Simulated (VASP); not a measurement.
# Hf2H5 (C2/m) in VASP: single point with PBE

Aim: the single point of Hf2H5 with PBE.

All numbers are computed with VASP 6.6.1; they aren't measurements. Logs are shortened: lines on timing, memory, paths and dates and some standing lists are left out, and cuts for length are marked.

### 1 The cell of the first run

Symmetry: C2/m, No. 12, monoclinic system. The conventional cell has a = 6.370 Å, b = 5.984 Å, c = 3.217 Å, α = 90.00°, β = 97.90°, γ = 90.00°. Within 2.5 Å of Hf (site symmetry m) lie 7 H at 1.88 to 2.04 Å. Within 2.5 Å of H (site symmetry 2/m) lie 2 Hf at 1.88 Å and 8 H at 2.40 to 2.46 Å. Within 2.6 Å of H (site symmetry 1) lie 3 Hf at 2.00 to 2.04 Å and 6 H at 2.07 to 2.46 Å.

The cell was generated, and may not be a known phase.

### 2 Single point, PBE

The input, INCAR:

```
SYSTEM = Hf2H5
PREC = Accurate
ENCUT = 500
EDIFF = 1E-6
ISMEAR = 0
SIGMA = 0.2
LREAL = .False.
LASPH = .True.
NELM = 120
ALGO = Normal
ISIF = 2
LWAVE = .False.
LCHARG = .True.
GGA = PE
LELF = .True.
LVHAR = .True.
NBANDS = 22
GGA_COMPAT = .False.
```

The input, KPOINTS:

```
Automatic mesh
0
Gamma
  4 4 5
  0 0 0
```

The input, POSCAR:

```
Hf2H5
1.0
    3.1424934470     -2.9921319970      0.5173246751
    3.1424934470      2.9921319970      0.5173246751
   -0.9540917148      0.0000000000      3.0721607609
Hf H
2 5
Direct
    0.2460497573      0.2460497573      0.7395802754
    0.7539502427      0.7539502427      0.2604197246
    0.0000000000      0.0000000000      0.0000000000
    0.8288905446      0.4830766375      0.7376532995
    0.5169233625      0.1711094554      0.2623467005
    0.1711094554      0.5169233625      0.2623467005
    0.4830766375      0.8288905446      0.7376532995
```

Potentials or basis: VASP PAW PBE potentials, release 64 (Hf_pv, H).

The run is started by

```
$ cat potpaw_PBE.64/Hf_pv/POTCAR potpaw_PBE.64/H/POTCAR > POTCAR
$ mpirun -np 1 vasp_std > vasp.out
```

OUTCAR:

```text
SYSTEM = Hf2H5
   PREC = Accurate
   ENCUT = 500
   EDIFF = 1E-6
   ISMEAR = 0
   LREAL = .False.
   LASPH = .True.
   NELM = 120
   ISIF = 2
   GGA = PE

 ion  position               nearest neighbor table
   1  0.246  0.246  0.740-   3 1.88   6 2.00   5 2.00   5 2.02   6 2.02   4 2.04   7 2.04   2 3.30
                             2 3.37   2 3.37   2 3.43   2 3.43   2 3.43   2 3.75   2 3.77
   2  0.754  0.754  0.260-   3 1.88   4 2.00   7 2.00   4 2.02   7 2.02   6 2.04   5 2.04   1 3.30
                             1 3.37   1 3.37   1 3.43   1 3.43   1 3.43   1 3.75   1 3.77
   3  0.000  0.000  0.000-   1 1.88   2 1.88
   4  0.829  0.483  0.738-   2 2.00   2 2.02   1 2.04
   5  0.517  0.171  0.262-   1 2.00   1 2.02   2 2.04
   6  0.171  0.517  0.262-   1 2.00   1 2.02   2 2.04
   7  0.483  0.829  0.738-   2 2.00   2 2.02   1 2.04

  LATTYP: Found a base centered monoclinic cell.
 ALAT       =     6.3695807975
 B/A-ratio  =     0.9395067249
 C/A-ratio  =     0.5050415035
 COS(beta)  =    -0.1375207704

  Lattice vectors:

 A1 = (   3.1424934470,  -2.9921319970,   0.5173246751)
 A2 = (   3.1424934470,   2.9921319970,   0.5173246751)
 A3 = (  -0.9540917148,   0.0000000000,   3.0721607609)

Analysis of symmetry for initial positions (statically):
=====================================================================
 Subroutine PRICEL returns:
 Original cell was already a primitive cell.

 Routine SETGRP: Setting up the symmetry group for a
 base centered monoclinic supercell.

 Subroutine GETGRP returns: Found  4 space group operations
 (whereof  4 operations were pure point group operations)
 out of a pool of  4 trial point group operations.

The static configuration has the point symmetry C_2h.

Analysis of symmetry for dynamics (positions and initial velocities):
=====================================================================
 Subroutine PRICEL returns:
 Original cell was already a primitive cell.

 Routine SETGRP: Setting up the symmetry group for a
 base centered monoclinic supercell.

 Subroutine GETGRP returns: Found  4 space group operations
 (whereof  4 operations were pure point group operations)
 out of a pool of  4 trial point group operations.

The dynamic configuration has the point symmetry C_2h.

 Subroutine INISYM returns: Found  4 space group operations
 (whereof  4 operations are pure point group operations),
 and found     1 'primitive' translations

[... 109 lines left out ...]
   NFREE  =      0    steps in history (QN), initial steepest desc. (CG)
   ISIF   =      2    stress and relaxation
   ISYM   =      2    0-nonsym 1-usesym 2-fastsym
   POTIM  = 0.5000    time-step for ionic-motion
   TEBEG  =    0.0;   TEEND  =   0.0 temperature during run
   PSTRESS=    0.0 pullay stress
   NELECT =      25.0000    total number of electrons
   NUPDOWN=      -1.0000    fix difference up-down
   EMIN   =  10.00;   EMAX   =-10.00  energy-range for DOS
   EFERMI =   0.00;   METHOD = LEGACY
   ISMEAR =     0;   SIGMA  =   0.20  broadening in eV -4-tet -1-fermi 0-gaus
   EFERMI_NEDOS =   21; number of points for ismear=-14 and -15
   IALGO  =     38    algorithm
   IMIX   =      4    mixing-type and parameters
     AMIX     =   0.40;   BMIX     =  1.00
     AMIX_MAG =   1.60;   BMIX_MAG =  1.00
  volume/ion in A,a.u.               =       8.68        58.54
  Fermi-wavevector in a.u.,A,eV,Ry     =   1.217850  2.301402 20.179585  1.483158
  Thomas-Fermi vector in A             =   2.353156
   LORBIT       =      0    0 simple, 1 ext, 2 COOP (PROOUT), +10 PAW based schemes
   GGA     = PE    functional components
   LHFCALC =     F    Hartree Fock is set to
   AEXX    =    0.0000 exact exchange contribution
   IVDW    =     0    specifies the selected vdW correction
   LEPSILON=     F    determine dielectric tensor
   LRPA    =     F    only Hartree local field effects (RPA)
 non-spin polarized calculation
 Gauss-broadening in eV      SIGMA  =   0.20
  energy-cutoff  :      500.00
  volume of cell :       60.73
 maximum number of plane-waves:      1558
   NGX = 15   NGY = 15   NGZ = 11

 number of electron      24.9999999 magnetization

 Free energy of the ion-electron system (eV)
  ---------------------------------------------------
  ext. energy  EPLUGINS =         0.00000000
  ---------------------------------------------------
  free energy    TOTEN  =       -38.48604139 eV

  energy without entropy =      -38.45984992  energy(sigma->0) =      -38.47294565

 E-fermi :   4.5181     XC(G=0): -10.8965

 val. band max:        4.4761694113   @ k =   0.2500  -0.0000   0.4000
 cond. band min:       4.5308985574   @ k =   0.5000   0.5000   0.4000
 fundamental gap:      0.0547291462
 Fermi energy:         4.5181037710

 k-point     1 :       0.0000    0.0000    0.0000
  band No.  band energies     occupation
      1     -27.0535      2.00000
      2     -26.8955      2.00000
      3     -26.6937      2.00000
      4     -26.6933      2.00000
      5     -26.5852      2.00000
      6     -26.4612      2.00000
[... 589 lines left out ...]
     21      10.2467      0.00000
     22      10.6076      0.00000

 [... further k-points ...]

------------------------ aborting loop because EDIFF is reached ----------------------------------------

  FORCE on cell =-STRESS in cart. coord.  units (eV):
  Direction    XX          YY          ZZ          XY          YZ          ZX
  --------------------------------------------------------------------------------------
  -------------------------------------------------------------------------------------
  Total       -0.2418983     -0.3110253     -0.3248047      0.0000000      0.0000000     -0.0037433
  in kB       -6.3820444     -8.2058349     -8.5693802      0.0000000      0.0000000     -0.0987591
  external PRESSURE =      -7.7190865 kB  Pullay stress =       0.0000000 kB

 VOLUME and BASIS-vectors are now :
 -----------------------------------------------------------------------------
  energy-cutoff  :      500.00
  volume of cell :       60.73
      direct lattice vectors                 reciprocal lattice vectors
     3.142493447 -2.992131997  0.517324675     0.151370476 -0.167104927  0.047009687
     3.142493447  2.992131997  0.517324675     0.151370476  0.167104927  0.047009687
    -0.954091715  0.000000000  3.072160761    -0.050978896  0.000000000  0.309671769

 POSITION                                       TOTAL-FORCE (eV/Angst)
 -----------------------------------------------------------------------------------
      0.84079      0.00000      2.52668         0.002375     -0.000000     -0.003408
      4.49010      0.00000      1.58013        -0.002375     -0.000000      0.003408
      0.00000      0.00000      0.00000        -0.000000     -0.000000      0.000000
      3.41906     -1.03472      2.94490        -0.001764     -0.000074      0.011018
      1.91184     -1.03472      1.16191         0.001764     -0.000074     -0.011018
      1.91184      1.03472      1.16191         0.001764      0.000074     -0.011018
      3.41906      1.03472      2.94490        -0.001764      0.000074      0.011018
 -----------------------------------------------------------------------------------
    total drift:                                0.000000      0.000000      0.000000

  FREE ENERGIE OF THE ION-ELECTRON SYSTEM (eV)
  ---------------------------------------------------
  free  energy   TOTEN  =       -38.4860413864 eV

  energy  without entropy=      -38.4598499180  energy(sigma->0) =      -38.47294565
```

Wall time 27 s (1 thread of Intel Xeon (Emerald Rapids), shared host); peak memory 0.18 GiB.

Results:

- Free energy: -38.4860 eV
- Pressure: -0.8 GPa
- Largest force: 0.011 eV/Å
- Band gap on the k mesh: zero (an odd number of electrons rules out a gap without spin polarisation)

Forces on the atoms (eV/Å):
```
Hf   0.002  0.000 -0.003
Hf  -0.002  0.000  0.003
H    0.000  0.000  0.000
H   -0.002  0.000  0.011
H    0.002  0.000 -0.011
H    0.002  0.000 -0.011
H   -0.002  0.000  0.011
```

Stress tensor (GPa, compression positive):
```
-0.64  0.00 -0.01
 0.00 -0.82  0.00
-0.01  0.00 -0.86
```

Caveat: the k points lie up to 0.39 Å⁻¹ apart, too coarse for converged energies and pressures of a metal; spin-orbit coupling is left out, which moves the levels of the heavy elements; an odd number of electrons without spin polarisation forces a metal; a magnetic or distorted state may lie lower.

The gap in the log of VASP goes by the Fermi energy; the results here count the filled bands.